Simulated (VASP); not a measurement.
# Rb (Im-3m) in VASP: single point with r2SCANh

Aim: the single point of Rb with r2SCANh.

Program: VASP 6.6.1. These are calculated values, not measurements. Logs are shortened: lines on timing, memory, paths and dates and some standing lists are left out, and cuts for length are marked.

### 1 The cell of the first run

It takes space group Im-3m (No. 229, cubic). Conventional cell: a = 5.735 Å, b = 5.735 Å, c = 5.735 Å, α = 90.00°, β = 90.00°, γ = 90.00°.

### 2 Single point, r2SCANh

Contents of POSCAR:

```
Rb
1.0
   -2.8677202546      2.8677202546      2.8677202546
    2.8677202546     -2.8677202546      2.8677202546
    2.8677202546      2.8677202546     -2.8677202546
Rb
1
Direct
    0.0000000000      0.0000000000      0.0000000000
```

Contents of INCAR.step1:

```
ALGO     = Normal         # electronic algorithm
EDIFF    = 1E-5           # SCF threshold, eV
ENCUT    = 440            # plane-wave cutoff, eV
GGA      = PE             # functional
GGA_COMPAT= F            
ISIF     = 2              # what is computed and relaxed
ISMEAR   = -1             # smearing method
LASPH    = T              # aspherical terms in the spheres
LREAL    = F              # projectors in reciprocal space
LWAVE    = T              # write WAVECAR
NBANDS   = 10             # bands
NELM     = 120            # most SCF steps
PREC     = Accurate       # precision mode
SIGMA    = 0.1            # smearing width, eV
```

Contents of INCAR.step2:

```
AEXX     = 0.1            # exact-exchange fraction
ALGO     = Normal         # electronic algorithm
EDIFF    = 1E-6           # SCF threshold, eV
ENCUT    = 440            # plane-wave cutoff, eV
GGA_COMPAT= F            
ISIF     = 2              # what is computed and relaxed
ISMEAR   = -1             # smearing method
ISTART   = 1            
LASPH    = T              # aspherical terms in the spheres
LCHARG   = T              # write CHGCAR
LELF     = T              # ELF
LHFCALC  = T              # exact exchange
LMIXTAU  = T            
LREAL    = F              # projectors in reciprocal space
LVHAR    = T            
LWAVE    = F              # write WAVECAR
METAGGA  = R2SCAN         # meta-GGA
NBANDS   = 10             # bands
NELM     = 120            # most SCF steps
PREC     = Accurate       # precision mode
PRECFOCK = Normal       
SIGMA    = 0.1            # smearing width, eV
```

Contents of KPOINTS:

```
k-points
0
Gamma
  4 4 4
```

Potentials or basis: VASP PAW PBE potentials, release 64 (Rb_sv).

Started as:

```
$ cat potpaw_PBE.64/Rb_sv/POTCAR > POTCAR
$ cp INCAR.step1 INCAR
$ mpirun -np 1 vasp_std > vasp.out
$ cp INCAR.step2 INCAR
$ mpirun -np 1 vasp_std > vasp.out
```

OUTCAR:

```text
AEXX = 0.1
   EDIFF = 1E-6
   ENCUT = 440
   ISIF = 2
   ISMEAR = -1
   ISTART = 1
   LASPH = T
   LHFCALC = T
   LREAL = F
   METAGGA = R2SCAN
   NELM = 120
   PREC = Accurate
   PRECFOCK = Normal

 ion  position               nearest neighbor table
   1  0.000  0.000  0.000-

  LATTYP: Found a body centered cubic cell.
 ALAT       =     5.7354405092

  Lattice vectors:

 A1 = (  -2.8677202546,   2.8677202546,   2.8677202546)
 A2 = (   2.8677202546,  -2.8677202546,   2.8677202546)
 A3 = (   2.8677202546,   2.8677202546,  -2.8677202546)

Analysis of symmetry for initial positions (statically):
=====================================================================
 Subroutine PRICEL returns:
 Original cell was already a primitive cell.

 Routine SETGRP: Setting up the symmetry group for a
 body centered cubic supercell.

 Subroutine GETGRP returns: Found 48 space group operations
 (whereof 48 operations were pure point group operations)
 out of a pool of 48 trial point group operations.

The static configuration has the point symmetry O_h .

Analysis of symmetry for dynamics (positions and initial velocities):
=====================================================================
 Subroutine PRICEL returns:
 Original cell was already a primitive cell.

 Routine SETGRP: Setting up the symmetry group for a
 body centered cubic supercell.

 Subroutine GETGRP returns: Found 48 space group operations
 (whereof 48 operations were pure point group operations)
 out of a pool of 48 trial point group operations.

The dynamic configuration has the point symmetry O_h .

 Subroutine INISYM returns: Found 48 space group operations
 (whereof 48 operations are pure point group operations),
 and found     1 'primitive' translations

----------------------------------------------------------------------------------------

                                     Primitive cell

  volume of cell :      94.3345

  direct lattice vectors                    reciprocal lattice vectors
    -2.867720255  2.867720255  2.867720255     0.000000000  0.174354524  0.174354524
     2.867720255 -2.867720255  2.867720255     0.174354524  0.000000000  0.174354524
     2.867720255  2.867720255 -2.867720255     0.174354524  0.174354524  0.000000000

  length of vectors
[... 73 lines left out ...]
   PSTRESS=    0.0 pullay stress
   NELECT =       9.0000    total number of electrons
   NUPDOWN=      -1.0000    fix difference up-down
   EMIN   =  10.00;   EMAX   =-10.00  energy-range for DOS
   EFERMI =   0.00;   METHOD = LEGACY
   ISMEAR =    -1;   SIGMA  =   0.10  broadening in eV -4-tet -1-fermi 0-gaus
   EFERMI_NEDOS =   21; number of points for ismear=-14 and -15
   IALGO  =     38    algorithm
   IMIX   =      1    mixing-type and parameters
     AMIX     =   0.40;   BMIX     =  1.00
     AMIX_MAG =   1.60;   BMIX_MAG =  1.00
  volume/ion in A,a.u.               =      94.33       636.60
  Fermi-wavevector in a.u.,A,eV,Ry     =   0.748053  1.413615  7.613588  0.559583
  Thomas-Fermi vector in A             =   1.844251
   LORBIT       =      0    0 simple, 1 ext, 2 COOP (PROOUT), +10 PAW based schemes
   METAGGA = R2SCAN    functional components
   LHFCALC =     T    Hartree Fock is set to
   PRECFOCK=normal    Normal, Fast or Accurate (Low or Medium for compatibility)
   ENCUT4O =  -1.0   cutoff for four orbital integrals eV
   NKREDX  =     1    reduce k-point grid by
   NKREDY  =     1    reduce k-point grid by
   NKREDZ  =     1    reduce k-point grid by
   AEXX    =    0.1000 exact exchange contribution
   HFSCREEN=    0.0000 screening length (either q_TF or 0.3 A-1)
   HFSCREENC=   0.0000 screening length for correlation (either q_TF or 0.3 A-1)
   ENCUTFOCK=  -1.0 apply spherical cutoff to Coloumb kernel
   IVDW    =     0    specifies the selected vdW correction
   LEPSILON=     F    determine dielectric tensor
   LRPA    =     F    only Hartree local field effects (RPA)
 non-spin polarized calculation
  energy-cutoff  :      440.00
  volume of cell :       94.33
 maximum number of plane-waves:      1990
 NGX is ok and might be reduce to    36

 number of electron       9.0000000 magnetization

 Free energy of the ion-electron system (eV)
  ---------------------------------------------------
  ext. energy  EPLUGINS =         0.00000000
  ---------------------------------------------------
  free energy    TOTEN  =       -12.71694005 eV

  energy without entropy =      -12.66438395  energy(sigma->0) =      -12.69066200

 E-fermi :  -0.0242     XC(G=0):  -5.1597

 val. band max:       -0.0402881652   @ k =   0.2500   0.2500   0.0000
 cond. band min:       0.4860992214   @ k =   0.5000   0.0000   0.0000
 fundamental gap:      0.5263873865
 Fermi energy:        -0.0241754603

 k-point     1 :       0.0000    0.0000    0.0000
  band No.  band energies     occupation
      1     -31.1291      2.00000
      2     -14.2178      2.00000
      3     -14.2178      2.00000
      4     -14.2178      2.00000
      5      -2.3338      2.00000
      6       4.3292      0.00000
      7       4.3292      0.00000
      8       4.3292      0.00000
      9       5.2897      0.00000
     10       5.2897      0.00000
[... 79 lines left out ...]
 k-point     8 :       0.5000    0.5000    0.5000
  band No.  band energies     occupation
      1     -31.1222      2.00000
      2     -14.2793      2.00000
      3     -14.2793      2.00000
      4     -14.2793      2.00000
      5       1.5481      0.00000
      6       1.5481      0.00000
      7       3.6000      0.00000
      8       3.6000      0.00000
      9       3.6000      0.00000
     10       5.6322      0.00000

------------------------ aborting loop because EDIFF is reached ----------------------------------------

  FORCE on cell =-STRESS in cart. coord.  units (eV):
  Direction    XX          YY          ZZ          XY          YZ          ZX
  --------------------------------------------------------------------------------------
  -------------------------------------------------------------------------------------
  Total        0.0537020      0.0537020      0.0537020     -0.0000000      0.0000000     -0.0000000
  in kB        0.9120745      0.9120745      0.9120745     -0.0000000      0.0000000     -0.0000000
  external PRESSURE =       0.9120745 kB  Pullay stress =       0.0000000 kB

 VOLUME and BASIS-vectors are now :
 -----------------------------------------------------------------------------
  energy-cutoff  :      440.00
  volume of cell :       94.33
      direct lattice vectors                 reciprocal lattice vectors
    -2.867720255  2.867720255  2.867720255     0.000000000  0.174354524  0.174354524
     2.867720255 -2.867720255  2.867720255     0.174354524  0.000000000  0.174354524
     2.867720255  2.867720255 -2.867720255     0.174354524  0.174354524  0.000000000

 POSITION                                       TOTAL-FORCE (eV/Angst)
 -----------------------------------------------------------------------------------
      0.00000      0.00000      0.00000         0.000000      0.000000      0.000000
 -----------------------------------------------------------------------------------
    total drift:                                0.000000     -0.000000     -0.000000

  FREE ENERGIE OF THE ION-ELECTRON SYSTEM (eV)
  ---------------------------------------------------
  free  energy   TOTEN  =       -12.7169400479 eV

  energy  without entropy=      -12.6643839520  energy(sigma->0) =      -12.69066200
```

OUTCAR.step1:

```text
EDIFF = 1E-5
   ENCUT = 440
   GGA = PE
   ISIF = 2
   ISMEAR = -1
   LASPH = T
[... 300 lines left out ...]

 POSITION                                       TOTAL-FORCE (eV/Angst)
 -----------------------------------------------------------------------------------
      0.00000      0.00000      0.00000         0.000000      0.000000      0.000000
 -----------------------------------------------------------------------------------
    total drift:                               -0.000000      0.000000      0.000000

  FREE ENERGIE OF THE ION-ELECTRON SYSTEM (eV)
  ---------------------------------------------------
  free  energy   TOTEN  =        -0.9165404787 eV

  energy  without entropy=       -0.8593555095  energy(sigma->0) =       -0.88794799
```

OSZICAR.step1:

```text
N       E                     dE             d eps       ncg     rms          rms(c)
DAV:   1     0.315286150816E+02    0.31529E+02   -0.29067E+03   160   0.565E+02
DAV:   2     0.931134355592E+00   -0.30597E+02   -0.30035E+02   174   0.114E+02
DAV:   3    -0.856618127966E+00   -0.17878E+01   -0.17786E+01   224   0.267E+01
DAV:   4    -0.912024630509E+00   -0.55407E-01   -0.55377E-01   210   0.449E+00
DAV:   5    -0.914448163287E+00   -0.24235E-02   -0.24235E-02   222   0.669E-01    0.120E+00
DAV:   6    -0.915320036766E+00   -0.87187E-03   -0.17286E-03   194   0.251E-01    0.721E-01
DAV:   7    -0.916412220154E+00   -0.10922E-02   -0.32216E-03   188   0.322E-01    0.445E-02
DAV:   8    -0.916537837901E+00   -0.12562E-03   -0.16371E-04   182   0.106E-01    0.926E-03
DAV:   9    -0.916540478740E+00   -0.26408E-05   -0.61950E-06   144   0.158E-02
   1 F= -.91654048E+00 E0= -.88794799E+00  d E =-.571850E-01
```

It took 5.9 min on 1 thread of Intel Xeon 8481C, shared host; peak memory 0.22 GiB.

Results:

| Item | Value |
| --- | --- |
| Free energy | -12.7169 eV |
| Pressure | 0.1 GPa |
| Band gap on the k mesh | zero (an odd number of electrons rules out a gap without spin polarisation) |

Levels at points of the mesh, in eV from the Fermi level:
| k point | band 1 | band 2 | band 3 | band 4 | band 5 | band 6 | band 7 | band 8 |
| --- | --- | --- | --- | --- | --- | --- | --- | --- |
| (0.00, 0.00, 0.00) | -31.10 | -14.19 | -14.19 | -14.19 | -2.31 | 4.35 | 4.35 | 4.35 |
| (0.50, 0.00, 0.00) | -31.10 | -14.28 | -14.22 | -14.19 | 0.51 | 0.84 | 3.12 | 4.98 |
| (0.50, 0.50, 0.50) | -31.10 | -14.26 | -14.26 | -14.26 | 1.57 | 1.57 | 3.62 | 3.62 |

Caveat: the k points lie up to 0.39 Å⁻¹ apart, too coarse for converged energies and pressures of a metal; the PAW data sets were made with another functional, which shifts forces and pressure a little.

The gap in the log of VASP goes by the Fermi energy; the results here count the filled bands.